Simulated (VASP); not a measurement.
Set up this calculation in VASP 6.6.1, as the native input.

| Item | Value |
| --- | --- |
| Task | single point |
| Functional | LDA |
| Potentials or basis | VASP PAW LDA potentials, release 64 (Ga_d, As) |
| Cutoff | 500 eV |
| k mesh | 12 × 12 × 12 |
| Occupations | gaussian, width 0.02 eV |
| Spin | no spin polarisation |
| Dipole correction | no |
| Further INCAR settings | ALGO = Normal; EDIFF = 1e-06; NBANDS = 16 |

The structure of GaAs lies in POSCAR:

```
GaAs
1.0
    0.0000000000      2.7149804493      2.7149804493
    2.7149804493      0.0000000000      2.7149804493
    2.7149804493      2.7149804493      0.0000000000
Ga As
1 1
Direct
    0.0000000000      0.0000000000      0.0000000000
    0.7500000000      0.7500000000      0.7500000000
```

The input as run:

INCAR

```
SYSTEM = GaAs
PREC     = Accurate       ! precision mode
ENCUT    = 500            ! plane-wave cutoff, eV
EDIFF    = 1E-6           ! SCF threshold, eV
ISMEAR   = 0              ! smearing method
SIGMA    = 0.02           ! smearing width, eV
LREAL    = .FALSE.        ! projectors in reciprocal space
LASPH    = .TRUE.         ! aspherical terms in the spheres
NELM     = 120            ! most SCF steps
ALGO     = Normal         ! electronic algorithm
ISIF     = 2              ! what is computed and relaxed
LWAVE    = .FALSE.        ! write WAVECAR
LCHARG   = .FALSE.        ! write CHGCAR
NBANDS   = 16             ! bands
GGA_COMPAT= .FALSE.
```

KPOINTS

```
Automatic mesh
0
G
  12 12 12
  0 0 0
```

Potentials or basis: VASP PAW LDA potentials, release 64 (Ga_d, As).

Command:

```sh
$ cat potpaw_LDA.64/Ga_d/POTCAR potpaw_LDA.64/As/POTCAR > POTCAR
$ mpirun -np 1 vasp_std > vasp.out
```

Results of the run:

The pressure is 9.2 GPa and the band gap on the k mesh is 1.10 eV (least direct gap 1.28 eV).

Caveat: the cell stands under pressure.

It took 30 s on 1 thread of Intel Xeon 8481C, with other jobs on the host, peak memory 0.17 GiB.
